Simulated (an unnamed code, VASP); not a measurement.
# As: VASP beside the unnamed code

```
As
1.0
    -1.67446    1.67446    1.67446
     1.67446   -1.67446    1.67446
     1.67446    1.67446   -1.67446
As
1
Direct
  0.00000 0.00000 0.00000
```

Alike in both runs: functional r2SCAN; k mesh 18 × 18 × 18; occupations gaussian, width 0.1 eV; no spin polarisation.

The unnamed code relaxed the structure, and its values are those at the end. VASP's run is a single point on that final structure, the one shown.

```csv
,VASP,unnamed code
version,VASP 6.6.1,unnamed code
potentials or method,"VASP PAW PBE potentials, release 64 (As)","scalar-relativistic, plane waves, PAW"
plane-wave cutoff (eV),520,500
valence electrons in the cell,5,15
```

VASP gave:

```
gap on the k mesh at the Fermi level (eV) : none
pressure (GPa)                            : -0.1
```

Estimate the unnamed code's values.

gap on the k mesh at the Fermi level (eV): none; pressure (GPa): 0.0.

VASP's potentials were made for PBE, not for r2SCAN. A gap of «none» marks a metal or a gap that the smearing closes. VASP's potentials hold 5 valence electrons a cell and the unnamed code's 15, so a difference there can come from the potentials and not from the codes.
